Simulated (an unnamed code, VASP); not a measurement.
## One calculation of Ti2Au, two programs

Contents of INCAR:

```
ALGO = Normal ; EDIFF = 1E-6
ENCUT = 500 ; GGA = PS
GGA_COMPAT = False ; ISIF = 2
ISMEAR = -1 ; LASPH = True
LCHARG = False ; LREAL = False
LWAVE = False ; NBANDS = 24
NELM = 120 ; PREC = Accurate
SIGMA = 0.1
```

File KPOINTS:

```
k-points
0
Gamma
  5 5 5
```

The input POSCAR:

```
Ti2Au
1.0
    0.0000000000      2.9470752800      2.9470752800
    2.9470752800      0.0000000000      2.9470752800
    2.9470752800      2.9470752800      0.0000000000
Au Ti
1 2
Direct
    0.0000000000      0.0000000000      0.0000000000
    0.2500000000      0.2500000000      0.2500000000
    0.7500000000      0.7500000000      0.7500000000
```

Input for the unnamed code:

```yaml
crystal:
  lattice:
    - [0.0, 2.94707528, 2.94707528]
    - [2.94707528, 0.0, 2.94707528]
    - [2.94707528, 2.94707528, 0.0]
  atoms:
    - { symbol: Au, position: [0.0, 0.0, 0.0] }
    - { symbol: Ti, position: [0.25, 0.25, 0.25] }
    - { symbol: Ti, position: [0.75, 0.75, 0.75] }
  symmetry: { tolerance: 0.0003 }
kpoints:
  mp_grid: { grid: [5, 5, 5], shift: [0, 0, 0] }
magnetization:
  spin_polarized: false
scf:
  occupations: { method: fermi_dirac }
hamiltonian:
  pseudopotentials: { kind: paw }
  xc: pbesol
basis:
  ecutwfc: 420
output:
  forces: true
  stress: true
  eigenvalues: true
```

Alike in both runs: task single point; functional PBEsol; k mesh 5 × 5 × 5; no spin polarisation.

|  | VASP | unnamed code |
| --- | --- | --- |
| version | VASP 6.6.1 | unnamed code |
| potentials or method | VASP PAW PBE potentials, release 64 (Au, Ti_sv), cutoff 500 eV | PAW plane waves |
| occupations | fermi-dirac, width 0.1 eV | fermi-dirac |
| valence electrons in the cell | 35 | 43 |

```csv
,VASP,unnamed code,unnamed code less VASP
gap on the k mesh at the Fermi level (eV),none,none,-
pressure (GPa),21.0,21.4,+0.38
```

VASP's potentials were made for PBE, not for PBEsol. A gap of «none» marks a metal or a gap that the smearing closes. VASP's potentials hold 35 valence electrons a cell and the unnamed code's 43, so a difference there can come from the potentials and not from the codes.

The k mesh is coarse, so the values compare programs but aren't converged. Neither program's run includes spin-orbit coupling.

Cost of the runs:

- unnamed code: 1.5 s of wall time on 1 thread of an Arm Neoverse V1, started by `dft run input.yaml --threads 1 --pin off --max-ram 2560MiB --backend cpu --events-out ev --progress --plain --runs-dir out`.

Each run was timed once on a host shared with other jobs, which can slow it. A run may also have computed things that aren't shown. The unnamed code was a development build.
